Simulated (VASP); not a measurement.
# Ta (Im-3m) in VASP: single point with PBE

Aim: the single point of Ta with PBE.

Everything below comes from runs of VASP 6.6.1. Logs are shortened: lines on timing, memory, paths and dates and some standing lists are left out, and cuts for length are marked.

**1. The cell of the first run**

The structure is cubic, space group Im-3m (No. 229). Conventional cell: a = 3.336 Å, b = 3.336 Å, c = 3.336 Å, α = 90.00°, β = 90.00°, γ = 90.00°. Ta (site symmetry m-3m) has 14 Ta at 2.89 to 3.34 Å within 3.8 Å.

**2. Single point, PBE**

File POSCAR:

```
Ta
1.0
   -1.6678670000      1.6678670000      1.6678670000
    1.6678670000     -1.6678670000      1.6678670000
    1.6678670000      1.6678670000     -1.6678670000
Ta
1
Direct
    0.0000000000      0.0000000000      0.0000000000
```

File INCAR.step1:

```
  ALGO = Normal
  EDIFF = 1E-6
  ENCUT = 400
  GGA = PE
  GGA_COMPAT = False
  ISIF = 2
  ISMEAR = 1
  LASPH = True
  LCHARG = True
  LMAXMIX = 4
  LORBIT = 11
  LREAL = False
  LWAVE = False
  NBANDS = 12
  NEDOS = 2001
  NELM = 120
  PREC = Accurate
  SIGMA = 0.2128
```

File KPOINTS.step1:

```
k-points
0
Gamma
  14 14 14
```

File INCAR.step2:

```
  ALGO = Normal
  EDIFF = 1E-6
  ENCUT = 400
  GGA = PE
  GGA_COMPAT = False
  ICHARG = 11
  ISIF = 2
  ISMEAR = -5
  LASPH = True
  LCHARG = False
  LMAXMIX = 4
  LORBIT = 10
  LREAL = False
  LWAVE = False
  NBANDS = 12
  NEDOS = 2001
  NELM = 120
  PREC = Accurate
  SIGMA = 0.2128
```

File KPOINTS.step2:

```
k-points
0
Gamma
  21 21 21
```

Potentials or basis: VASP PAW PBE potentials, release 64 (Ta_pv).

Command:

```sh
cat potpaw_PBE.64/Ta_pv/POTCAR > POTCAR
cp INCAR.step1 INCAR
cp KPOINTS.step1 KPOINTS
mpirun -np 1 vasp_std > vasp.out
cp INCAR.step2 INCAR
cp KPOINTS.step2 KPOINTS
mpirun -np 1 vasp_std > vasp.out
```

OUTCAR:

```text
EDIFF = 1E-6
   ENCUT = 400
   GGA = PE
   ICHARG = 11
   ISIF = 2
   ISMEAR = -5
   LASPH = True
   LORBIT = 10
   LREAL = False
   NELM = 120
   PREC = Accurate

 ion  position               nearest neighbor table
   1  0.000  0.000  0.000-

  LATTYP: Found a body centered cubic cell.
 ALAT       =     3.3357340000

  Lattice vectors:

 A1 = (  -1.6678670000,   1.6678670000,   1.6678670000)
 A2 = (   1.6678670000,  -1.6678670000,   1.6678670000)
 A3 = (   1.6678670000,   1.6678670000,  -1.6678670000)

Analysis of symmetry for initial positions (statically):
=====================================================================
 Subroutine PRICEL returns:
 Original cell was already a primitive cell.

 Routine SETGRP: Setting up the symmetry group for a
 body centered cubic supercell.

 Subroutine GETGRP returns: Found 48 space group operations
 (whereof 48 operations were pure point group operations)
 out of a pool of 48 trial point group operations.

The static configuration has the point symmetry O_h .

Analysis of symmetry for dynamics (positions and initial velocities):
=====================================================================
 Subroutine PRICEL returns:
 Original cell was already a primitive cell.

 Routine SETGRP: Setting up the symmetry group for a
 body centered cubic supercell.

 Subroutine GETGRP returns: Found 48 space group operations
 (whereof 48 operations were pure point group operations)
 out of a pool of 48 trial point group operations.

The dynamic configuration has the point symmetry O_h .

 Subroutine INISYM returns: Found 48 space group operations
 (whereof 48 operations are pure point group operations),
 and found     1 'primitive' translations

----------------------------------------------------------------------------------------

                                     Primitive cell

  volume of cell :      18.5586

  direct lattice vectors                    reciprocal lattice vectors
    -1.667867000  1.667867000  1.667867000     0.000000000  0.299784095  0.299784095
     1.667867000 -1.667867000  1.667867000     0.299784095  0.000000000  0.299784095
     1.667867000  1.667867000 -1.667867000     0.299784095  0.299784095  0.000000000

  length of vectors
     2.888830384  2.888830384  2.888830384     0.423958734  0.423958734  0.423958734

  position of ions in fractional coordinates (direct lattice)
     0.000000000  0.000000000  0.000000000

  ion indices of the primitive-cell ions
   primitive index   ion index
                 1           1

----------------------------------------------------------------------------------------

 KPOINTS: k-points

Automatic generation of k-mesh.
 Grid dimensions read from file:
 generate k-points for:   21   21   21

 Generating k-lattice:

  Cartesian coordinates                     Fractional coordinates (reciprocal lattice)
     0.000000000  0.014275433  0.014275433     0.047619048  0.000000000  0.000000000
     0.014275433  0.000000000  0.014275433     0.000000000  0.047619048  0.000000000
     0.014275433  0.014275433  0.000000000     0.000000000  0.000000000  0.047619048

  Length of vectors
     0.020188511  0.020188511  0.020188511

  Shift w.r.t. Gamma in fractional coordinates (k-lattice)
     0.000000000  0.000000000  0.000000000

 TETIRR: Found  10986 inequivalent tetrahedra from    55566

 Subroutine IBZKPT returns following result:
 ===========================================

 Found    286 irreducible k-points:

 Following reciprocal coordinates:
            Coordinates               Weight
  0.000000  0.000000  0.000000      1.000000
  0.047619  0.000000  0.000000     12.000000
  0.095238  0.000000  0.000000     12.000000
  0.142857  0.000000  0.000000     12.000000
  0.190476  0.000000  0.000000     12.000000
  0.238095  0.000000  0.000000     12.000000
[... 16 lines left out ...]
  0.142857  0.095238  0.000000     48.000000
  0.190476  0.095238 -0.000000     48.000000
 [... further k-points ...]
   k-points           NKPTS =    286   k-points in BZ     NKDIM =    286   number of bands    NBANDS=     12
   number of dos      NEDOS =   2001   number of ions     NIONS =      1
   total plane-waves  NPLWV =   8000
   dimension x,y,z NGX =    20 NGY =   20 NGZ =   20
   dimension x,y,z NGXF=    40 NGYF=   40 NGZF=   40
   ions per type =               1
   NGX,Y,Z   is equivalent  to a cutoff of  11.51, 11.51, 11.51 a.u.
   NGXF,Y,Z  is equivalent  to a cutoff of  23.02, 23.02, 23.02 a.u.
 SYSTEM =  unknown system
   PREC   = accura    normal or accurate (medium, high low for compatibility)
   ISTART =      0    job   : 0-new  1-cont  2-samecut
   ICHARG =     11    charge: 1-file 2-atom 10-const
   ISPIN  =      1    spin polarized calculation?
   LNONCOLLINEAR =      F non collinear calculations
   LSORBIT =      F    spin-orbit coupling
   LASPH  =      T    aspherical Exc in radial PAW
   ENCUT  =  400.0 eV  29.40 Ry    5.42 a.u.   4.71  4.71  4.71*2*pi/ulx,y,z
   NELM   =    120;   NELMIN=  2; NELMDL=  0     # of ELM steps
   EDIFF  = 0.1E-05   stopping-criterion for ELM
   LREAL  =      F    real-space projection
   EDIFFG = 0.1E-04   stopping-criterion for IOM
   NSW    =      0    number of steps for IOM
   IBRION =     -1    ionic relax: 0-MD 1-quasi-New 2-CG
   NFREE  =      0    steps in history (QN), initial steepest desc. (CG)
   ISIF   =      2    stress and relaxation
   ISYM   =      2    0-nonsym 1-usesym 2-fastsym
   POTIM  = 0.5000    time-step for ionic-motion
   TEBEG  =    0.0;   TEEND  =   0.0 temperature during run
   PSTRESS=    0.0 pullay stress
   NELECT =      11.0000    total number of electrons
   NUPDOWN=      -1.0000    fix difference up-down
   EMIN   =  10.00;   EMAX   =-10.00  energy-range for DOS
   EFERMI =   0.00;   METHOD = LEGACY
   ISMEAR =    -5;   SIGMA  =   0.21  broadening in eV -4-tet -1-fermi 0-gaus
   EFERMI_NEDOS =   21; number of points for ismear=-14 and -15
   IALGO  =     38    algorithm
   IMIX   =      4    mixing-type and parameters
     AMIX     =   0.40;   BMIX     =  1.00
     AMIX_MAG =   1.60;   BMIX_MAG =  1.00
  volume/ion in A,a.u.               =      18.56       125.24
  Fermi-wavevector in a.u.,A,eV,Ry     =   1.375174  2.598702 25.730025  1.891103
  Thomas-Fermi vector in A             =   2.500534
   LORBIT       =     10    0 simple, 1 ext, 2 COOP (PROOUT), +10 PAW based schemes
   GGA     = PE    functional components
   LHFCALC =     F    Hartree Fock is set to
   AEXX    =    0.0000 exact exchange contribution
   IVDW    =     0    specifies the selected vdW correction
   LEPSILON=     F    determine dielectric tensor
   LRPA    =     F    only Hartree local field effects (RPA)
 non-spin polarized calculation
 Fermi weights with tetrahedron method with Bloechl corrections
  energy-cutoff  :      400.00
  volume of cell :       18.56
 maximum number of plane-waves:       370

 number of electron      10.9999998 magnetization

 Free energy of the ion-electron system (eV)
  ---------------------------------------------------
  ext. energy  EPLUGINS =         0.00000000
  ---------------------------------------------------
  free energy    TOTEN  =       -11.80989831 eV

  energy without entropy =      -11.80989831  energy(sigma->0) =      -11.80989831

 E-fermi :   5.2343     XC(G=0): -12.4660

 val. band max:        5.2487260817   @ k =  -0.2381   0.3333   0.0952
 cond. band min:       5.2374218131   @ k =   0.1429   0.0476   0.0476
 fundamental gap:     -0.0113042686
 Fermi energy:         5.2343491379

 k-point     1 :       0.0000    0.0000    0.0000
  band No.  band energies     occupation
      1     -27.9437      2.00000
      2     -27.9437      2.00000
      3     -27.9437      2.00000
      4      -2.5541      2.00000
      5       5.9798      0.00000
      6       5.9798      0.00000
      7       5.9798      0.00000
      8       9.1481      0.00000
      9       9.1481      0.00000
     10      19.8444      0.00000
     11      20.1163      0.00000
     12      20.1163      0.00000

 k-point     2 :       0.0476    0.0000    0.0000
  band No.  band energies     occupation
      1     -27.9694      2.00000
      2     -27.9517      2.00000
      3     -27.9439      2.00000
      4      -2.4559      2.00000
      5       5.9157      0.00000
      6       5.9624      0.00000
      7       6.0753      0.00000
      8       9.0418      0.00000
      9       9.1481      0.00000
     10      19.8439      0.00000
     11      20.2052      0.00000
     12      20.2892      0.00000

 k-point     3 :       0.0952    0.0000    0.0000
  band No.  band energies     occupation
      1     -28.0433      2.00000
      2     -27.9747      2.00000
      3     -27.9442      2.00000
      4      -2.1682      2.00000
      5       5.7353      0.00000
      6       5.8934      0.00000
      7       6.3600      0.00000
      8       8.7947      0.00000
      9       9.1523      0.00000
     10      19.8432      0.00000
     11      20.4400      0.00000
     12      20.7948      0.00000
[... 286 lines left out ...]
 k-point    23 :       0.1429    0.0952    0.0000
  band No.  band energies     occupation
      1     -28.3490      2.00000
      2     -28.0521      2.00000
      3     -27.9754      2.00000
      4      -0.8767      2.00000
      5       5.1273      1.77540
      6       5.2483      0.81591
      7       7.8234      0.00000
      8       8.2335      0.00000
      9       9.4304      0.00000
     10      19.8413      0.00000
     11      21.2007      0.00000
     12      21.9130      0.00000

 k-point    24 :       0.1905    0.0952   -0.0000
  band No.  band energies     occupation
      1     -28.4890      2.00000
      2     -28.1071      2.00000
      3     -27.9789      2.00000
      4      -0.2329      2.00000
      5       4.8045      2.01751
      6       5.0029      2.11620
      7       8.2512      0.00000
      8       8.6489      0.00000
      9       9.5622      0.00000
     10      19.8376      0.00000
     11      20.5815      0.00000
     12      21.7702      0.00000

 [... further k-points ...]
[... 5 lines left out ...]
  --------------------------------------------------------------------------------------
  -------------------------------------------------------------------------------------
  Total       -0.3344671     -0.3344671     -0.3344671      0.0000000      0.0000000     -0.0000000
  in kB      -28.8748479    -28.8748479    -28.8748479      0.0000000      0.0000000     -0.0000000
  external PRESSURE =     -28.8748479 kB  Pullay stress =       0.0000000 kB

 VOLUME and BASIS-vectors are now :
 -----------------------------------------------------------------------------
  energy-cutoff  :      400.00
  volume of cell :       18.56
      direct lattice vectors                 reciprocal lattice vectors
    -1.667867000  1.667867000  1.667867000     0.000000000  0.299784095  0.299784095
     1.667867000 -1.667867000  1.667867000     0.299784095  0.000000000  0.299784095
     1.667867000  1.667867000 -1.667867000     0.299784095  0.299784095  0.000000000

 POSITION                                       TOTAL-FORCE (eV/Angst)
 -----------------------------------------------------------------------------------
      0.00000      0.00000      0.00000        -0.000000     -0.000000     -0.000000
 -----------------------------------------------------------------------------------
    total drift:                               -0.000000      0.000000     -0.000000

  FREE ENERGIE OF THE ION-ELECTRON SYSTEM (eV)
  ---------------------------------------------------
  free  energy   TOTEN  =       -11.8098983079 eV

  energy  without entropy=      -11.8098983079  energy(sigma->0) =      -11.80989831

 total charge

# of ion       s       p       d       tot
------------------------------------------
    1        0.365   6.164   2.349   8.877
```

It took 35 s on 1 thread of Intel Xeon 8481C, shared host; peak memory 0.18 GiB.

What came out:

```
Valence electrons inside the program's atomic spheres : Ta 8.88
```

Levels at points of the mesh, in eV from the Fermi level:
| k point | band 1 | band 2 | band 3 | band 4 | band 5 | band 6 | band 7 | band 8 | band 9 | band 10 |
| --- | --- | --- | --- | --- | --- | --- | --- | --- | --- | --- |
| (0.00, 0.00, 0.00) | -33.18 | -33.18 | -33.18 | -7.79 | 0.75 | 0.75 | 0.75 | 3.91 | 3.91 | 14.61 |

Caveat: spin-orbit coupling is left out, which moves the levels of the heavy elements.
